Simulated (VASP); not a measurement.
# NbNiS4 (P-3m1) in VASP: a series of runs

The runs below take NbNiS4 through single point, relaxation of cell and atoms, with PBE.

All numbers are computed with VASP 6.6.1; they aren't measurements. Logs are shortened: lines on timing, memory, paths and dates and some standing lists are left out, and cuts for length are marked.

## Step 1: The cell of the first run

Symmetry: P-3m1, No. 164, trigonal system. The conventional cell has a = 3.367 Å, b = 3.367 Å, c = 13.438 Å, α = 90.00°, β = 90.00°, γ = 120.00°. Within 3.3 Å of Nb (site symmetry -3m) lie 6 S at 2.48 Å. Ni (site symmetry -3m) has 6 S at 2.26 Å within 3.0 Å. S (site symmetry 3m) has 3 Ni at 2.26 Å within 3.0 Å. S (site symmetry 3m) has 3 Nb at 2.48 Å within 3.3 Å.

## Step 2: Single point, PBE (volume scaled by 1.06, then relaxed in part)

The input, INCAR:

```
PREC     = Accurate       # precision mode
ENCUT    = 520            # plane-wave cutoff, eV
EDIFF    = 1E-6           # SCF threshold, eV
ISMEAR   = 0              # smearing method
SIGMA    = 0.1            # smearing width, eV
LREAL    = F              # projectors in reciprocal space
LASPH    = T              # aspherical terms in the spheres
NELM     = 100            # most SCF steps
ALGO     = Normal         # electronic algorithm
ISIF     = 2              # what is computed and relaxed
LWAVE    = F              # write WAVECAR
LCHARG   = F              # write CHGCAR
GGA      = PE             # functional
NBANDS   = 32             # bands
```

The input, KPOINTS:

```
regular mesh
0
Gamma
  12 12 4
```

The input, POSCAR:

```
NbNiS4
1.0
    3.3669719506      0.0000000000      0.0000000000
   -1.6834859753      2.9158832431      0.0000000000
    0.0000000000      0.0000000000     13.4376042160
Nb Ni S
1 1 4
Direct
    0.0000000000      0.0000000000      0.5000000000
    0.0000000000      0.0000000000      0.0000000000
    0.6666666667      0.3333333333      0.9135352940
    0.6666666667      0.3333333333      0.3850215551
    0.3333333333      0.6666666667      0.6149784449
    0.3333333333      0.6666666667      0.0864647060
```

Potentials or basis: VASP PAW PBE potentials, release 64 (Nb_sv, Ni, S).

Run with:

```console
cat potpaw_PBE.64/Nb_sv/POTCAR potpaw_PBE.64/Ni/POTCAR potpaw_PBE.64/S/POTCAR > POTCAR
mpirun -np 1 vasp_std > vasp.out
```

OUTCAR:

```text
PREC = Accurate
   ENCUT = 520
   EDIFF = 1E-6
   ISMEAR = 0
   LREAL = F
   LASPH = T
   NELM = 100
   ISIF = 2
   GGA = PE

 ion  position               nearest neighbor table
   1  0.000  0.000  0.500-   4 2.48   5 2.48   4 2.48   5 2.48   4 2.48   5 2.48
   2  0.000  0.000  0.000-   3 2.26   6 2.26   3 2.26   6 2.26   3 2.26   6 2.26
   3  0.667  0.333  0.914-   2 2.26   2 2.26   2 2.26
   4  0.667  0.333  0.385-   1 2.48   1 2.48   1 2.48
   5  0.333  0.667  0.615-   1 2.48   1 2.48   1 2.48
   6  0.333  0.667  0.086-   2 2.26   2 2.26   2 2.26

  LATTYP: Found a hexagonal cell.
 ALAT       =     3.3669719506
 C/A-ratio  =     3.9910056909

  Lattice vectors:

 A1 = (   3.3669719506,   0.0000000000,   0.0000000000)
 A2 = (  -1.6834859753,   2.9158832431,   0.0000000000)
 A3 = (   0.0000000000,   0.0000000000,  13.4376042160)

Analysis of symmetry for initial positions (statically):
=====================================================================
 Subroutine PRICEL returns:
 Original cell was already a primitive cell.

 Routine SETGRP: Setting up the symmetry group for a
 hexagonal supercell.

 Subroutine GETGRP returns: Found 12 space group operations
 (whereof 12 operations were pure point group operations)
 out of a pool of 24 trial point group operations.

The static configuration has the point symmetry D_3d.

Analysis of symmetry for dynamics (positions and initial velocities):
=====================================================================
 Subroutine PRICEL returns:
 Original cell was already a primitive cell.

 Routine SETGRP: Setting up the symmetry group for a
 hexagonal supercell.

 Subroutine GETGRP returns: Found 12 space group operations
 (whereof 12 operations were pure point group operations)
 out of a pool of 24 trial point group operations.

The dynamic configuration has the point symmetry D_3d.

 Subroutine INISYM returns: Found 12 space group operations
 (whereof 12 operations are pure point group operations),
 and found     1 'primitive' translations

----------------------------------------------------------------------------------------

                                     Primitive cell

  volume of cell :     131.9263

  direct lattice vectors                    reciprocal lattice vectors
     3.366971951  0.000000000  0.000000000     0.297002771  0.171474630  0.000000000
    -1.683485975  2.915883243  0.000000000     0.000000000  0.342949260  0.000000000
     0.000000000  0.000000000 13.437604216     0.000000000  0.000000000  0.074418027

  length of vectors
     3.366971951  3.366971951 13.437604216     0.342949260  0.342949260  0.074418027

  position of ions in fractional coordinates (direct lattice)
     0.000000000  0.000000000  0.500000000
     0.000000000  0.000000000  0.000000000
     0.666666667  0.333333333  0.913535294
     0.666666667  0.333333333  0.385021555
     0.333333333  0.666666667  0.614978445
     0.333333333  0.666666667  0.086464706

  ion indices of the primitive-cell ions
   primitive index   ion index
                 1           1
                 2           2
                 3           3
                 4           4
                 5           5
                 6           6

----------------------------------------------------------------------------------------

 KPOINTS: regular mesh

Automatic generation of k-mesh.
 Grid dimensions read from file:
 generate k-points for:   12   12    4

 Generating k-lattice:

  Cartesian coordinates                     Fractional coordinates (reciprocal lattice)
     0.024750231  0.014289552  0.000000000     0.083333333 -0.000000000  0.000000000
     0.000000000  0.028579105  0.000000000     0.000000000  0.083333333  0.000000000
     0.000000000  0.000000000  0.018604507     0.000000000  0.000000000  0.250000000

  Length of vectors
     0.028579105  0.028579105  0.018604507

  Shift w.r.t. Gamma in fractional coordinates (k-lattice)
     0.000000000  0.000000000  0.000000000

 Subroutine IBZKPT returns following result:
 ===========================================

 Found     69 irreducible k-points:

 Following reciprocal coordinates:
            Coordinates               Weight
  0.000000  0.000000  0.000000      1.000000
  0.083333  0.000000  0.000000      6.000000
  0.166667  0.000000  0.000000      6.000000
  0.250000  0.000000  0.000000      6.000000
  0.333333  0.000000  0.000000      6.000000
  0.416667  0.000000  0.000000      6.000000
[... 16 lines left out ...]
  0.166667  0.000000  0.250000      6.000000
  0.000000  0.166667  0.250000      6.000000
 [... further k-points ...]
   k-points           NKPTS =     69   k-points in BZ     NKDIM =     69   number of bands    NBANDS=     32
   number of dos      NEDOS =    301   number of ions     NIONS =      6
   total plane-waves  NPLWV =  78400
   dimension x,y,z NGX =    28 NGY =   28 NGZ =  100
   dimension x,y,z NGXF=    56 NGYF=   56 NGZF=  200
   ions per type =               1   1   4
   NGX,Y,Z   is equivalent  to a cutoff of  13.83, 13.83, 12.37 a.u.
   NGXF,Y,Z  is equivalent  to a cutoff of  27.65, 27.65, 24.74 a.u.
 SYSTEM =  unknown system
   PREC   = accura    normal or accurate (medium, high low for compatibility)
   ISTART =      0    job   : 0-new  1-cont  2-samecut
   ICHARG =      2    charge: 1-file 2-atom 10-const
   ISPIN  =      1    spin polarized calculation?
   LNONCOLLINEAR =      F non collinear calculations
   LSORBIT =      F    spin-orbit coupling
   LASPH  =      T    aspherical Exc in radial PAW
   ENCUT  =  520.0 eV  38.22 Ry    6.18 a.u.   6.26  6.26 24.99*2*pi/ulx,y,z
   NELM   =    100;   NELMIN=  2; NELMDL= -5     # of ELM steps
   EDIFF  = 0.1E-05   stopping-criterion for ELM
   LREAL  =      F    real-space projection
   EDIFFG = 0.1E-04   stopping-criterion for IOM
   NSW    =      0    number of steps for IOM
   IBRION =     -1    ionic relax: 0-MD 1-quasi-New 2-CG
   NFREE  =      0    steps in history (QN), initial steepest desc. (CG)
   ISIF   =      2    stress and relaxation
   ISYM   =      2    0-nonsym 1-usesym 2-fastsym
   POTIM  = 0.5000    time-step for ionic-motion
   TEBEG  =    0.0;   TEEND  =   0.0 temperature during run
   PSTRESS=    0.0 pullay stress
   NELECT =      47.0000    total number of electrons
   NUPDOWN=      -1.0000    fix difference up-down
   EMIN   =  10.00;   EMAX   =-10.00  energy-range for DOS
   EFERMI =   0.00;   METHOD = LEGACY
   ISMEAR =     0;   SIGMA  =   0.10  broadening in eV -4-tet -1-fermi 0-gaus
   EFERMI_NEDOS =   21; number of points for ismear=-14 and -15
   IALGO  =     38    algorithm
   IMIX   =      4    mixing-type and parameters
     AMIX     =   0.40;   BMIX     =  1.00
     AMIX_MAG =   1.60;   BMIX_MAG =  1.00
  volume/ion in A,a.u.               =      21.99       148.38
  Fermi-wavevector in a.u.,A,eV,Ry     =   1.160549  2.193120 18.325345  1.346875
  Thomas-Fermi vector in A             =   2.297131
   LORBIT       =      0    0 simple, 1 ext, 2 COOP (PROOUT), +10 PAW based schemes
   GGA     = PE    functional components
   LHFCALC =     F    Hartree Fock is set to
   AEXX    =    0.0000 exact exchange contribution
   IVDW    =     0    specifies the selected vdW correction
   LEPSILON=     F    determine dielectric tensor
   LRPA    =     F    only Hartree local field effects (RPA)
 non-spin polarized calculation
 Gauss-broadening in eV      SIGMA  =   0.10
  energy-cutoff  :      520.00
  volume of cell :      131.93
 maximum number of plane-waves:      3578
 NGX is ok and might be reduce to    28
   NGX = 13   NGY = 13   NGZ = 49

 number of electron      46.9999982 magnetization

 Free energy of the ion-electron system (eV)
  ---------------------------------------------------
  ext. energy  EPLUGINS =         0.00000000
  ---------------------------------------------------
  free energy    TOTEN  =       -35.93483467 eV

  energy without entropy =      -35.92499211  energy(sigma->0) =      -35.92991339

 E-fermi :   4.4243     XC(G=0):  -9.1328

 val. band max:        4.4235846039   @ k =   0.1667   0.0833   0.0000
 cond. band min:       4.4315382355   @ k =   0.1667   0.0833   0.2500
 fundamental gap:      0.0079536315
 Fermi energy:         4.4242922801

 k-point     1 :       0.0000    0.0000    0.0000
  band No.  band energies     occupation
      1     -51.3515      2.00000
      2     -27.3749      2.00000
      3     -27.2971      2.00000
      4     -27.2971      2.00000
      5     -10.6501      2.00000
      6      -9.6196      2.00000
[... 24 lines left out ...]
     31       9.8404      0.00000
     32       9.9877      0.00000

 k-point     2 :       0.0833    0.0000    0.0000
  band No.  band energies     occupation
      1     -51.3494      2.00000
      2     -27.3701      2.00000
      3     -27.3205      2.00000
      4     -27.3023      2.00000
      5     -10.5626      2.00000
      6      -9.5281      2.00000
[... 24 lines left out ...]
     31      10.1258      0.00000
     32      10.3544      0.00000

 k-point     3 :       0.1667    0.0000    0.0000
  band No.  band energies     occupation
      1     -51.3437      2.00000
      2     -27.3839      2.00000
      3     -27.3566      2.00000
      4     -27.3165      2.00000
      5     -10.3073      2.00000
      6      -9.2704      2.00000
[... 24 lines left out ...]
     31      10.6000      0.00000
     32      10.9225      0.00000

 k-point     4 :       0.2500    0.0000    0.0000
  band No.  band energies     occupation
      1     -51.3360      2.00000
      2     -27.4691      2.00000
      3     -27.3385      2.00000
      4     -27.3359      2.00000
      5      -9.9080      2.00000
      6      -8.9050      2.00000
[... 654 lines left out ...]
     31      10.1481      0.00000
     32      10.3898      0.00000

 k-point    23 :       0.1667    0.0000    0.2500
  band No.  band energies     occupation
      1     -51.3437      2.00000
      2     -27.3839      2.00000
      3     -27.3566      2.00000
      4     -27.3165      2.00000
      5     -10.3073      2.00000
      6      -9.2708      2.00000
[... 24 lines left out ...]
     31      10.6374      0.00000
     32      10.8043      0.00000

 k-point    24 :       0.0000    0.1667    0.2500
  band No.  band energies     occupation
      1     -51.3437      2.00000
      2     -27.3839      2.00000
      3     -27.3566      2.00000
      4     -27.3165      2.00000
      5     -10.3073      2.00000
      6      -9.2707      2.00000
[... 24 lines left out ...]
     31      10.6378      0.00000
     32      10.9642      0.00000

 [... further k-points ...]

------------------------ aborting loop because EDIFF is reached ----------------------------------------

  FORCE on cell =-STRESS in cart. coord.  units (eV):
  Direction    XX          YY          ZZ          XY          YZ          ZX
  --------------------------------------------------------------------------------------
  -------------------------------------------------------------------------------------
  Total       -0.2769890     -0.2769890     -0.2719696      0.0000000      0.0000000      0.0000000
  in kB       -3.3638888     -3.3638888     -3.3029310      0.0000000      0.0000000      0.0000000
  external PRESSURE =      -3.3435695 kB  Pullay stress =       0.0000000 kB

 VOLUME and BASIS-vectors are now :
 -----------------------------------------------------------------------------
  energy-cutoff  :      520.00
  volume of cell :      131.93
      direct lattice vectors                 reciprocal lattice vectors
     3.366971951  0.000000000  0.000000000     0.297002771  0.171474630  0.000000000
    -1.683485975  2.915883243  0.000000000     0.000000000  0.342949260  0.000000000
     0.000000000  0.000000000 13.437604216     0.000000000  0.000000000  0.074418027

 POSITION                                       TOTAL-FORCE (eV/Angst)
 -----------------------------------------------------------------------------------
      0.00000      0.00000      6.71880        -0.000000      0.000000      0.000000
      0.00000      0.00000      0.00000        -0.000000      0.000000      0.000000
      1.68349      0.97196     12.27573         0.000000      0.000000      0.019616
      1.68349      0.97196      5.17377         0.000000     -0.000000      0.030248
     -0.00000      1.94392      8.26384         0.000000      0.000000     -0.030248
     -0.00000      1.94392      1.16188        -0.000000     -0.000000     -0.019616
 -----------------------------------------------------------------------------------
    total drift:                               -0.000000      0.000000      0.000000

  FREE ENERGIE OF THE ION-ELECTRON SYSTEM (eV)
  ---------------------------------------------------
  free  energy   TOTEN  =       -35.9348346656 eV

  energy  without entropy=      -35.9249921062  energy(sigma->0) =      -35.92991339
```

Run time: 3.8 min. Hardware: 1 thread of Intel Xeon 6975P-C (Granite Rapids), shared host; peak memory 0.45 GiB.

What came out:

```yaml
Free_energy: -35.9348 eV
Pressure: -0.3 GPa
Largest_force: 0.030 eV/Å
```

Forces on the atoms (eV/Å):
```
Nb   0.000  0.000  0.000
Ni   0.000  0.000  0.000
S    0.000  0.000  0.020
S    0.000  0.000  0.030
S    0.000  0.000 -0.030
S    0.000  0.000 -0.020
```

Levels at points of the mesh, in eV from the Fermi level:
| k point | band 22 | band 23 | band 24 | band 25 | band 26 | band 27 |
| --- | --- | --- | --- | --- | --- | --- |
| (0.00, 0.00, 0.00) | -0.49 | -0.49 | -0.03 | -0.03 | 0.36 | 1.34 |
| (0.50, 0.00, 0.00) | -2.16 | -1.61 | -1.03 | 0.82 | 1.19 | 1.91 |
| (0.00, 0.00, 0.50) | -0.49 | -0.49 | -0.03 | -0.03 | 0.42 | 1.34 |
| (0.50, 0.00, 0.50) | -2.23 | -1.61 | -1.02 | 0.82 | 1.19 | 1.91 |

Caveat: this functional lacks dispersion, which binds the layers, so the pressure and a relaxed spacing across them are unreliable; the run has no spin polarisation.

(Continued in part 2 of 2.)
